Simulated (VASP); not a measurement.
# CdO (Fm-3m) in VASP: notebook

CdO is run at these levels: BLYP, HSE06; tasks: single point.

All numbers are computed with VASP 6.6.1; they aren't measurements. Logs are shortened: lines on timing, memory, paths and dates and some standing lists are left out, and cuts for length are marked.

## (1) The cell of the first run

It takes space group Fm-3m (No. 225, cubic). Conventional cell: a = 4.603 Å, b = 4.603 Å, c = 4.603 Å, α = 90.00°, β = 90.00°, γ = 90.00°. Within 3.0 Å of Cd (site symmetry m-3m) lie 6 O at 2.30 Å. Within 3.0 Å of O (site symmetry m-3m) lie 6 Cd at 2.30 Å.

## (2) Single point, BLYP

File INCAR:

```
SYSTEM = CdO
PREC = Accurate ; ENCUT = 700
EDIFF = 1E-6 ; ISMEAR = -1
SIGMA = 0.05 ; LREAL = .False.
LASPH = .True. ; NELM = 120
ALGO = Normal ; ISIF = 2
LWAVE = .False. ; LCHARG = .False.
GGA = B5 ; ALDAX = 1.0
AGGAX = 1.0 ; AGGAC = 1.0
ALDAC = 0.0 ; NBANDS = 20
GGA_COMPAT = .False.
```

File KPOINTS:

```
Automatic mesh
0
Gamma
  10 10 10
  0 0 0
```

File POSCAR:

```
CdO
1.0
    0.0000000000      2.3015375624      2.3015375624
    2.3015375624      0.0000000000      2.3015375624
    2.3015375624      2.3015375624      0.0000000000
Cd O
1 1
Direct
    0.0000000000      0.0000000000      0.0000000000
    0.5000000000      0.5000000000      0.5000000000
```

Potentials or basis: VASP PAW PBE potentials, release 64 (Cd_sv_GW, O).

On the command line:

```
cat potpaw_PBE.64/Cd_sv_GW/POTCAR potpaw_PBE.64/O/POTCAR > POTCAR
mpirun -np 1 vasp_std > vasp.out
```

OUTCAR:

```text
SYSTEM = CdO
   PREC = Accurate
   ENCUT = 700
   EDIFF = 1E-6
   ISMEAR = -1
   LREAL = .False.
   LASPH = .True.
   NELM = 120
   ISIF = 2
   GGA = B5

 ion  position               nearest neighbor table
   1  0.000  0.000  0.000-   2 2.30   2 2.30   2 2.30   2 2.30   2 2.30   2 2.30
   2  0.500  0.500  0.500-   1 2.30   1 2.30   1 2.30   1 2.30   1 2.30   1 2.30

  LATTYP: Found a face centered cubic cell.
 ALAT       =     4.6030751248

  Lattice vectors:

 A1 = (   0.0000000000,   2.3015375624,   2.3015375624)
 A2 = (   2.3015375624,   0.0000000000,   2.3015375624)
 A3 = (   2.3015375624,   2.3015375624,   0.0000000000)

Analysis of symmetry for initial positions (statically):
=====================================================================
 Subroutine PRICEL returns:
 Original cell was already a primitive cell.

 Routine SETGRP: Setting up the symmetry group for a
 face centered cubic supercell.

 Subroutine GETGRP returns: Found 48 space group operations
 (whereof 48 operations were pure point group operations)
 out of a pool of 48 trial point group operations.

The static configuration has the point symmetry O_h .

Analysis of symmetry for dynamics (positions and initial velocities):
=====================================================================
 Subroutine PRICEL returns:
 Original cell was already a primitive cell.

 Routine SETGRP: Setting up the symmetry group for a
 face centered cubic supercell.

 Subroutine GETGRP returns: Found 48 space group operations
 (whereof 48 operations were pure point group operations)
 out of a pool of 48 trial point group operations.

The dynamic configuration has the point symmetry O_h .

 Subroutine INISYM returns: Found 48 space group operations
 (whereof 48 operations are pure point group operations),
 and found     1 'primitive' translations

----------------------------------------------------------------------------------------

                                     Primitive cell

  volume of cell :      24.3828

  direct lattice vectors                    reciprocal lattice vectors
     0.000000000  2.301537562  2.301537562    -0.217246074  0.217246074  0.217246074
     2.301537562  0.000000000  2.301537562     0.217246074 -0.217246074  0.217246074
     2.301537562  2.301537562  0.000000000     0.217246074  0.217246074 -0.217246074

  length of vectors
     3.254865635  3.254865635  3.254865635     0.376281238  0.376281238  0.376281238

  position of ions in fractional coordinates (direct lattice)
     0.000000000  0.000000000  0.000000000
     0.500000000  0.500000000  0.500000000

  ion indices of the primitive-cell ions
   primitive index   ion index
                 1           1
                 2           2

----------------------------------------------------------------------------------------

 KPOINTS: Automatic mesh

Automatic generation of k-mesh.
 Grid dimensions read from file:
 generate k-points for:   10   10   10

 Generating k-lattice:

  Cartesian coordinates                     Fractional coordinates (reciprocal lattice)
    -0.021724607  0.021724607  0.021724607     0.100000000  0.000000000  0.000000000
     0.021724607 -0.021724607  0.021724607     0.000000000  0.100000000  0.000000000
     0.021724607  0.021724607 -0.021724607     0.000000000  0.000000000  0.100000000

  Length of vectors
     0.037628124  0.037628124  0.037628124

  Shift w.r.t. Gamma in fractional coordinates (k-lattice)
     0.000000000  0.000000000  0.000000000

 Subroutine IBZKPT returns following result:
 ===========================================

 Found     47 irreducible k-points:

 Following reciprocal coordinates:
            Coordinates               Weight
  0.000000  0.000000  0.000000      1.000000
  0.100000  0.000000  0.000000      8.000000
  0.200000  0.000000  0.000000      8.000000
  0.300000  0.000000  0.000000      8.000000
  0.400000  0.000000  0.000000      8.000000
  0.500000  0.000000  0.000000      4.000000
[... 16 lines left out ...]
  0.300000  0.300000  0.000000      6.000000
  0.400000  0.300000  0.000000     24.000000
 [... further k-points ...]
   k-points           NKPTS =     47   k-points in BZ     NKDIM =     47   number of bands    NBANDS=     20
   number of dos      NEDOS =    301   number of ions     NIONS =      2
   total plane-waves  NPLWV =  21952
   dimension x,y,z NGX =    28 NGY =   28 NGZ =   28
   dimension x,y,z NGXF=    56 NGYF=   56 NGZF=   56
   ions per type =               1   1
   NGX,Y,Z   is equivalent  to a cutoff of  14.30, 14.30, 14.30 a.u.
   NGXF,Y,Z  is equivalent  to a cutoff of  28.60, 28.60, 28.60 a.u.
 SYSTEM =  CdO
   PREC   = accura    normal or accurate (medium, high low for compatibility)
   ISTART =      0    job   : 0-new  1-cont  2-samecut
   ICHARG =      2    charge: 1-file 2-atom 10-const
   ISPIN  =      1    spin polarized calculation?
   LNONCOLLINEAR =      F non collinear calculations
   LSORBIT =      F    spin-orbit coupling
   LASPH  =      T    aspherical Exc in radial PAW
   ENCUT  =  700.0 eV  51.45 Ry    7.17 a.u.   7.02  7.02  7.02*2*pi/ulx,y,z
   NELM   =    120;   NELMIN=  2; NELMDL= -5     # of ELM steps
   EDIFF  = 0.1E-05   stopping-criterion for ELM
   LREAL  =      F    real-space projection
   EDIFFG = 0.1E-04   stopping-criterion for IOM
   NSW    =      0    number of steps for IOM
   IBRION =     -1    ionic relax: 0-MD 1-quasi-New 2-CG
   NFREE  =      0    steps in history (QN), initial steepest desc. (CG)
   ISIF   =      2    stress and relaxation
   ISYM   =      2    0-nonsym 1-usesym 2-fastsym
   POTIM  = 0.5000    time-step for ionic-motion
   TEBEG  =    0.0;   TEEND  =   0.0 temperature during run
   PSTRESS=    0.0 pullay stress
   NELECT =      26.0000    total number of electrons
   NUPDOWN=      -1.0000    fix difference up-down
   EMIN   =  10.00;   EMAX   =-10.00  energy-range for DOS
   EFERMI =   0.00;   METHOD = LEGACY
   ISMEAR =    -1;   SIGMA  =   0.05  broadening in eV -4-tet -1-fermi 0-gaus
   EFERMI_NEDOS =   21; number of points for ismear=-14 and -15
   IALGO  =     38    algorithm
   IMIX   =      4    mixing-type and parameters
     AMIX     =   0.40;   BMIX     =  1.00
     AMIX_MAG =   1.60;   BMIX_MAG =  1.00
  volume/ion in A,a.u.               =      12.19        82.27
  Fermi-wavevector in a.u.,A,eV,Ry     =   1.672520  3.160604 38.059874  2.797322
  Thomas-Fermi vector in A             =   2.757652
   LORBIT       =      0    0 simple, 1 ext, 2 COOP (PROOUT), +10 PAW based schemes
   GGA     = B5    functional components
   LHFCALC =     F    Hartree Fock is set to
   AEXX    =    0.0000 exact exchange contribution
   IVDW    =     0    specifies the selected vdW correction
   LEPSILON=     F    determine dielectric tensor
   LRPA    =     F    only Hartree local field effects (RPA)
 non-spin polarized calculation
  energy-cutoff  :      700.00
  volume of cell :       24.38
 maximum number of plane-waves:      1035
   NGX = 13   NGY = 13   NGZ = 13

 number of electron      25.9999995 magnetization

 Free energy of the ion-electron system (eV)
  ---------------------------------------------------
  ext. energy  EPLUGINS =         0.00000000
  ---------------------------------------------------
  free energy    TOTEN  =        -6.81766861 eV

  energy without entropy =       -6.81714986  energy(sigma->0) =       -6.81740924

 E-fermi :   6.3314     XC(G=0): -11.7398

 val. band max:        6.1740709684   @ k =   0.5000   0.0000   0.0000
 cond. band min:       6.9997227130   @ k =   0.1000   0.0000   0.0000
 fundamental gap:      0.8256517446
 Fermi energy:         6.3314212701

 k-point     1 :       0.0000    0.0000    0.0000
  band No.  band energies     occupation
      1     -93.9918      2.00000
      2     -55.2901      2.00000
      3     -55.2901      2.00000
      4     -55.2901      2.00000
      5     -11.5565      2.00000
      6      -0.7380      2.00000
[... 12 lines left out ...]
     19      25.1639      0.00000
     20      25.1639      0.00000

 k-point     2 :       0.1000    0.0000    0.0000
  band No.  band energies     occupation
      1     -93.9917      2.00000
      2     -55.2923      2.00000
      3     -55.2905      2.00000
      4     -55.2905      2.00000
      5     -11.4777      2.00000
      6      -0.7870      2.00000
[... 12 lines left out ...]
     19      25.4187      0.00000
     20      25.4187      0.00000

 k-point     3 :       0.2000    0.0000    0.0000
  band No.  band energies     occupation
      1     -93.9914      2.00000
      2     -55.2980      2.00000
      3     -55.2913      2.00000
      4     -55.2913      2.00000
      5     -11.2637      2.00000
      6      -0.9719      2.00000
[... 12 lines left out ...]
     19      26.0066      0.00000
     20      26.0066      0.00000

 k-point     4 :       0.3000    0.0000    0.0000
  band No.  band energies     occupation
      1     -93.9909      2.00000
      2     -55.3051      2.00000
      3     -55.2924      2.00000
      4     -55.2924      2.00000
      5     -10.9816      2.00000
      6      -1.3249      2.00000
[... 12 lines left out ...]
     19      26.9164      0.00000
     20      26.9164      0.00000

 k-point     5 :       0.4000    0.0000    0.0000
  band No.  band energies     occupation
      1     -93.9906      2.00000
      2     -55.3108      2.00000
      3     -55.2933      2.00000
      4     -55.2933      2.00000
      5     -10.7360      2.00000
      6      -1.7020      2.00000
[... 12 lines left out ...]
     19      28.1158      0.00000
     20      28.1540      0.00000

 k-point     6 :       0.5000    0.0000    0.0000
  band No.  band energies     occupation
      1     -93.9904      2.00000
      2     -55.3130      2.00000
      3     -55.2936      2.00000
      4     -55.2936      2.00000
      5     -10.6373      2.00000
      6      -1.8631      2.00000
[... 12 lines left out ...]
     19      27.5873      0.00000
     20      29.2297      0.00000

 k-point     7 :       0.1000    0.1000    0.0000
  band No.  band energies     occupation
      1     -93.9917      2.00000
      2     -55.2922      2.00000
      3     -55.2910      2.00000
      4     -55.2910      2.00000
      5     -11.4548      2.00000
      6      -0.7888      2.00000
[... 12 lines left out ...]
     19      25.3119      0.00000
     20      27.3105      0.00000
[... 277 lines left out ...]
 k-point    20 :      -0.4000    0.2000    0.0000
  band No.  band energies     occupation
      1     -93.9903      2.00000
      2     -55.3101      2.00000
      3     -55.2992      2.00000
      4     -55.2948      2.00000
      5     -10.6757      2.00000
      6      -1.5302      2.00000
[... 12 lines left out ...]
     19      27.0695      0.00000
     20      28.2539      0.00000

 k-point    21 :      -0.3000    0.2000    0.0000
  band No.  band energies     occupation
      1     -93.9905      2.00000
      2     -55.3076      2.00000
      3     -55.2990      2.00000
      4     -55.2936      2.00000
      5     -10.7633      2.00000
      6      -1.4985      2.00000
[... 12 lines left out ...]
     19      26.7386      0.00000
     20      27.4008      0.00000

 k-point    22 :      -0.2000    0.2000    0.0000
  band No.  band energies     occupation
      1     -93.9908      2.00000
      2     -55.3040      2.00000
      3     -55.2968      2.00000
      4     -55.2923      2.00000
      5     -10.9387      2.00000
      6      -1.3195      2.00000
[... 12 lines left out ...]
     19      26.2395      0.00000
     20      27.9633      0.00000

 k-point    23 :       0.3000    0.3000    0.0000
  band No.  band energies     occupation
      1     -93.9906      2.00000
      2     -55.3042      2.00000
      3     -55.2961      2.00000
      4     -55.2961      2.00000
      5     -10.9864      2.00000
      6      -1.0802      2.00000
[... 12 lines left out ...]
     19      30.7288      0.00000
     20      31.1575      0.00000

 k-point    24 :       0.4000    0.3000    0.0000
  band No.  band energies     occupation
      1     -93.9904      2.00000
      2     -55.3074      2.00000
      3     -55.2977      2.00000
      4     -55.2971      2.00000
      5     -10.8836      2.00000
      6      -1.1441      2.00000
[... 12 lines left out ...]
     19      30.4261      0.00000
     20      30.6756      0.00000

 [... further k-points ...]
[... 5 lines left out ...]
  --------------------------------------------------------------------------------------
  -------------------------------------------------------------------------------------
  Total        3.5934218      3.5934218      3.5934218     -0.0000000     -0.0000000     -0.0000000
  in kB      236.1209816    236.1209816    236.1209816     -0.0000000     -0.0000000     -0.0000000
  external PRESSURE =     236.1209816 kB  Pullay stress =       0.0000000 kB

 VOLUME and BASIS-vectors are now :
 -----------------------------------------------------------------------------
  energy-cutoff  :      700.00
  volume of cell :       24.38
      direct lattice vectors                 reciprocal lattice vectors
     0.000000000  2.301537562  2.301537562    -0.217246074  0.217246074  0.217246074
     2.301537562  0.000000000  2.301537562     0.217246074 -0.217246074  0.217246074
     2.301537562  2.301537562  0.000000000     0.217246074  0.217246074 -0.217246074

 POSITION                                       TOTAL-FORCE (eV/Angst)
 -----------------------------------------------------------------------------------
      0.00000      0.00000      0.00000         0.000000      0.000000     -0.000000
      2.30154      2.30154      2.30154        -0.000000     -0.000000      0.000000
 -----------------------------------------------------------------------------------
    total drift:                                0.000000      0.000000      0.000000

  FREE ENERGIE OF THE ION-ELECTRON SYSTEM (eV)
  ---------------------------------------------------
  free  energy   TOTEN  =        -6.8176686080 eV

  energy  without entropy=       -6.8171498622  energy(sigma->0) =       -6.81740924
```

It took 80 s on 1 thread of Intel Xeon Platinum 8259CL at 2.50GHz (Skylake/Cascade Lake), shared host; peak memory 0.19 GiB.

Results:

```yaml
Free_energy: -6.8177 eV
Pressure: 23.6 GPa
Band_gap_on_the_k_mesh: zero (bands 13 and 14 overlap by 0.12 eV)
```

Caveat: the cell stands under pressure; semilocal functionals underestimate gaps, and a narrow one can read as zero; the PAW data sets were made with another functional, which shifts forces and pressure a little.

## (3) Single point, HSE06

This run uses another cell than the first one, of 12.97 Å³/atom.

File POSCAR:

```
CdO
1.0
    0.0000000000      2.3495000000      2.3495000000
    2.3495000000      0.0000000000      2.3495000000
    2.3495000000      2.3495000000      0.0000000000
Cd O
1 1
Direct
    0.0000000000      0.0000000000      0.0000000000
    0.5000000000      0.5000000000      0.5000000000
```

File INCAR.step1:

```
PREC     = Accurate       # precision mode
ENCUT    = 520            # plane-wave cutoff, eV
EDIFF    = 1E-5           # SCF threshold, eV
ISMEAR   = -1             # smearing method
SIGMA    = 0.05           # smearing width, eV
LREAL    = False          # projectors in reciprocal space
LASPH    = True           # aspherical terms in the spheres
NELM     = 120            # most SCF steps
ALGO     = Normal         # electronic algorithm
ISIF     = 2              # what is computed and relaxed
LWAVE    = True           # write WAVECAR
LCHARG   = False          # write CHGCAR
GGA      = PE             # functional
NBANDS   = 16             # bands
GGA_COMPAT= False
```

File INCAR.step2:

```
PREC     = Accurate       # precision mode
ENCUT    = 520            # plane-wave cutoff, eV
EDIFF    = 1E-6           # SCF threshold, eV
ISMEAR   = -1             # smearing method
SIGMA    = 0.05           # smearing width, eV
LREAL    = False          # projectors in reciprocal space
LASPH    = True           # aspherical terms in the spheres
NELM     = 120            # most SCF steps
ALGO     = Normal         # electronic algorithm
ISIF     = 2              # what is computed and relaxed
LWAVE    = False          # write WAVECAR
LCHARG   = False          # write CHGCAR
GGA      = PE             # functional
LHFCALC  = True           # exact exchange
HFSCREEN = 0.2079         # screening, 1/A
PRECFOCK = Normal       
ISTART   = 1            
NBANDS   = 16             # bands
GGA_COMPAT= False
```

File KPOINTS:

```
regular mesh
0
Gamma
  6 6 6
```

Potentials or basis: VASP PAW PBE potentials, release 64 (Cd, O).

On the command line:

```
cat potpaw_PBE.64/Cd/POTCAR potpaw_PBE.64/O/POTCAR > POTCAR
cp INCAR.step1 INCAR
mpirun -np 1 vasp_std > vasp.out
cp INCAR.step2 INCAR
mpirun -np 1 vasp_std > vasp.out
```

Wall time 32 min (1 thread of Intel Xeon 8259CL, shared host); peak memory 0.27 GiB.

It converged, with:

- Free energy: -9.9948 eV
- Pressure: 2.3 GPa
- Band gap on the k mesh: 0.88 eV (least direct gap 2.24 eV)

Levels at points of the mesh, in eV from the valence-band top:
```
           k point  band 7  band 8  band 9  band 10  band 11  band 12
(0.00, 0.00, 0.00)   -1.35   -1.35   -1.35     0.88    16.56    18.77
(0.50, 0.00, 0.00)   -4.12    0.00    0.00     5.89     9.34    13.77
(0.50, 0.50, 0.00)   -4.59   -2.44   -2.44     5.61    10.45    12.69
```

Caveat: the PAW data sets were made with another functional, which shifts forces and pressure a little. A k mesh can miss the band edges.

The gap in the log of VASP goes by the Fermi energy; the results here count the filled bands.